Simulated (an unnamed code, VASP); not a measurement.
Two plane-wave programs on TaN

```
CELL_PARAMETERS angstrom
0.00000 2.39690 2.17900
1.96110 0.00000 2.17900
1.96110 2.39690 0.00000
ATOMIC_POSITIONS crystal
Ta 0.50000 0.50000 0.50000
N 0.00000 0.00000 0.00000
```

Change from the starting cell: strain -0.1000 x Voigt [1, -1, 0, 0, 0, 0], atoms carried along.

Alike in both runs: task single point; functional r2SCAN; k mesh 18 × 18 × 18; occupations gaussian, width 0.15 eV; no spin polarisation.

```csv
,VASP,unnamed code
version,VASP 6.6.1,unnamed code
potentials or method,"VASP PAW PBE potentials, release 64 (Ta_pv, N)","scalar-relativistic, plane waves, PAW"
plane-wave cutoff (eV),520,500
valence electrons in the cell,16,18
```

```csv
,VASP,unnamed code,unnamed code less VASP
gap on the k mesh at the Fermi level (eV),none,none,-
pressure (GPa),44.5,42.0,-2.56
"traceless stress, the component that is largest in VASP (GPa)",83.14,82.12,-1.020
```

VASP's potentials were made for PBE, not for r2SCAN. A gap of «none» marks a metal or a gap that the smearing closes. Both programs put the cell under a high pressure, so it lies far from rest at this level. VASP's potentials hold 16 valence electrons a cell and the unnamed code's 18, so a difference there can come from the potentials and not from the codes.

Neither program's run includes spin-orbit coupling.

Run times:

- unnamed code: 72 s of wall time on 1 thread of an Intel Xeon at 2.5 GHz (Skylake/Cascade Lake), started by `dft run input.yaml --threads 1 --pin off --max-ram 2560MiB --backend cpu --events-out ev --progress --plain --runs-dir out`.

Each run was timed once on a host shared with other jobs, which can slow it. A time includes anything else that the run computed. The unnamed code was a development build.
